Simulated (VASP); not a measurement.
Here is a VASP 6.6.1 calculation.

INCAR

```
SYSTEM = PtS2
ALGO = Normal ; DIPOL = 0.5 0.5 0.303
EDIFF = 1E-6 ; EDIFFG = -0.005
ENCUT = 600 ; GGA = CA
IBRION = 2 ; IDIPOL = 3
ISIF = 3 ; ISMEAR = -1
LASPH = .TRUE. ; LCHARG = .FALSE.
LDIPOL = .TRUE. ; LREAL = .FALSE.
LWAVE = .FALSE. ; NELM = 100
NSW = 80 ; PREC = Accurate
SIGMA = 0.02
```

KPOINTS

```
k-points
0
G
  12 12 1
  0 0 0
```

File POSCAR:

```
PtS2
1.0
    3.5754545132      0.0000000000      0.0000000000
   -1.7877272566      3.0964344385      0.0000000000
    0.0000000000      0.0000000000     29.6849614792
Pt S
1 2
Direct
    0.0000000000      0.0000000000      0.3031838194
    0.3333333333      0.6666666667      0.3445564018
    0.6666666667      0.3333333333      0.2618112370
```

Potentials or basis: VASP PAW LDA potentials, release 64 (Pt, S).

Run with:

```sh
$ cat potpaw_LDA.64/Pt/POTCAR potpaw_LDA.64/S/POTCAR > POTCAR
$ mpirun -np 1 vasp_std > vasp.out
```

(1) Predict the relaxed cell.

(2) Predict the band gap on the k mesh.

(3) Estimate the space group after relaxing (to 0.1 Å).

Results:

(1) a = 3.513 Å, b = 3.513 Å, c = 29.486 Å, α = 90.00°, β = 90.00°, γ = 120.00°.

(2) 1.77 eV (least direct gap 1.94 eV).

(3) P-3m1 (No. 164).

Caveat: spin-orbit coupling is left out, which moves the levels of the heavy elements.

Run time: the LDA cell relaxation behind this (3 atoms in its input) took 11 min (wall time) on one MPI rank of Intel Xeon 6975P-C (Granite Rapids). The host was shared with other jobs.
